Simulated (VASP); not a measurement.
PtSe2: relaxation of cell and atoms with PBE

Crystal: PtSe2.

```
Pt Se
1.0
     3.71637    0.00000    0.00000
    -1.85818    3.21847    0.00000
     0.00000    0.00000    6.44035
Pt Se
1 2
Direct
  0.00000 0.00000 0.00000
  0.66667 0.33333 0.79903
  0.33333 0.66667 0.20097
```

```yaml
Program: VASP 6.6.1
Task: relaxation of cell and atoms
Functional: PBE
Potentials_or_basis: VASP PAW PBE potentials, release 64 (Pt, Se)
Cutoff: 600 eV
k_mesh: 12 × 12 × 4
Occupations: gaussian, width 0.02 eV
Spin: no spin polarisation
Target_pressure: 3 GPa
Dipole_correction: no
Further_INCAR_settings: ALGO = Normal; EDIFF = 1e-06; IBRION = 2; EDIFFG = -0.008; NSW = 70; ISIF = 3
```

The relaxed volume is 20.21 Å³/atom. The relaxed cell is a = 3.776 Å, b = 3.776 Å, c = 4.909 Å, α = 90.00°, β = 90.00°, γ = 120.00°. The space group after relaxing (to 0.1 Å) is P-3m1 (No. 164). The energy change on relaxing (the run minimises the enthalpy) is +21.2 meV/atom and the ionic steps are 30. The pressure after relaxing is 3.0 GPa and the band gap on the k mesh is zero (bands 11 and 12 overlap by 0.72 eV).

The path:
```
step  energy change (eV)  largest force (eV/Å)  pressure (GPa)  volume (Å³)
   1              0.0000                0.3707            2.71        77.03
   2             -0.0056                0.2643            2.21        76.51
   3             -0.0110                0.0322            0.84        74.93
   4              0.0196                0.5327           -1.47        71.77
   5              0.0201                0.5306           -1.42        71.58
   6              0.0219                0.5231           -1.22        71.03
   7              0.0265                0.5067           -0.81        69.92
   8              0.0399                0.4669            0.16        67.74
   9              0.0904                0.3545            2.91        63.44
  10              0.0853                0.3128            3.04        63.33
  11              0.0727                0.1843            3.43        63.00
  12              0.0594                0.0600            4.25        62.31
  13              0.0862                0.5371            5.97        60.81
  14              0.0659                0.3278            5.21        61.47
  15              0.0444                0.1861            3.06        62.12
  16              0.0429                0.1698            2.80        62.20
  17              0.0430                0.1502            2.77        62.14
  18              0.0442                0.0872            2.64        61.93
  19              0.0500                0.0547            2.40        61.53
  20              0.0562                0.0237            2.96        61.15
  21              0.0583                0.0146            3.14        61.03
  22              0.0585                0.0100            3.11        60.98
  23              0.0597                0.0020            2.98        60.85
  24              0.0655                0.0239            2.81        60.56
  25              0.0615                0.0113            2.92        60.74
  26              0.0616                0.0118            2.91        60.73
  27              0.0635                0.0208            3.08        60.63
  28              0.0630                0.0185            3.03        60.66
  29              0.0633                0.0087            3.00        60.64
  30              0.0636                0.0010            2.98        60.62
```

Final structure:
```
Pt Se
1.0
     3.77591    0.00000    0.00000
    -1.88795    3.27003    0.00000
     0.00000    0.00000    4.90936
Pt Se
1 2
Direct
  0.00000 0.00000 0.00000
  0.66667 0.33333 0.73893
  0.33333 0.66667 0.26107
```

Levels at points of the mesh, in eV from the Fermi level:
```tsv
k point	band 9	band 10	band 11	band 12	band 13	band 14
(0.00, 0.00, 0.00)	-1.03	-1.03	0.66	1.15	1.15	3.44
(0.50, 0.00, 0.00)	-3.33	-3.27	-2.91	0.51	2.38	4.89
(0.00, 0.00, 0.50)	-1.73	-1.64	-1.64	2.25	2.25	4.92
(0.50, 0.00, 0.50)	-3.09	-2.64	-1.17	0.69	1.41	4.74
```

Wall time 26 min on 1 thread of Intel(R) Xeon(R) Platinum 8375C CPU @ 2.90GHz (Ice Lake) (shared host), peak memory 0.29 GiB.

Caveat: the cell is relaxed towards a set pressure, so the run minimises the enthalpy, not the energy; the volume moved by over 15 % at a fixed basis, so the end points are rough; spin-orbit coupling is left out, which moves the levels of the heavy elements.
